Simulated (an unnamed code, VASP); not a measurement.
# SnW in VASP and in the unnamed code

```
CELL_PARAMETERS angstrom
1.72357 -5.22742 0.00000
1.72357 5.22742 0.00000
0.00000 0.00000 4.43794
ATOMIC_POSITIONS crystal
Sn 0.84357 0.15643 0.75000
Sn 0.15643 0.84357 0.25000
W 0.56699 0.43301 0.75000
W 0.43301 0.56699 0.25000
```

Alike in both runs: functional PBE; k mesh 4 × 4 × 4; occupations gaussian, width 0.1 eV; no spin polarisation.

The unnamed code relaxed the structure, and its values are those at the end. VASP's run is a single point on that final structure, the one shown.

```csv
,VASP,unnamed code
version,VASP 6.6.1,unnamed code
potentials or method,"VASP PAW PBE potentials, release 64 (Sn_d, W_sv)","scalar-relativistic, plane waves, PAW"
plane-wave cutoff (eV),520,420
valence electrons in the cell,56,56
```

```tsv
	VASP	unnamed code	unnamed code less VASP
gap on the k mesh at the Fermi level (eV)	none	none	-
pressure (GPa)	0.2	0.1	-0.12
rms of the force components (eV/Å)	0.013	0.012	-0.0014
```

A gap of «none» marks a metal or a gap that the smearing closes. The functional is the same, so the differences come from potentials, cutoffs and numerics.

The k mesh is coarse, so the values compare programs but aren't converged. Spin-orbit coupling is off throughout.
